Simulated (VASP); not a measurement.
The system is GeF2.

```xyz
3
Lattice="3.5252 0.0000 0.0000 -1.7626 3.0529 0.0000 0.0000 0.0000 3.8332" Properties=species:S:1:pos:R:3 pbc="T T T"
Ge    0.0000    0.0000    0.0000
F     0.0000    2.0352    0.9228
F     1.7626    1.0176    2.9104
```

Base run:

| Quantity | Value |
| --- | --- |
| Program | VASP 6.6.1 |
| Functional | LDA |
| Potentials or basis | VASP PAW LDA potentials, release 64 (Ge_d, F) |
| Cutoff | 600 eV |
| k mesh | 7 × 7 × 4 |
| Occupations | fermi-dirac, width 0.02 eV |
| Spin | no spin polarisation |

Its results: band gap on the k mesh 1.77 eV (least direct gap 3.08 eV); pressure 0.2 GPa; largest force 0.027 eV/Å.

The run is repeated on the same cell with these changes: k mesh from 7 × 7 × 4 to 6 × 6 × 5. What comes out?

Band gap on the k mesh 1.87 eV (least direct gap 3.38 eV); pressure 0.2 GPa; largest force 0.027 eV/Å.

A k mesh can miss the band edges.

Two timed runs behind this (LDA single point; inputs of 3 atoms) took 22 s of wall time each, on one MPI rank of Intel Xeon 8259CL. Launch command: `mpirun -np 1 vasp_std > vasp.out`. The hosts were shared with other jobs, which can slow a run.
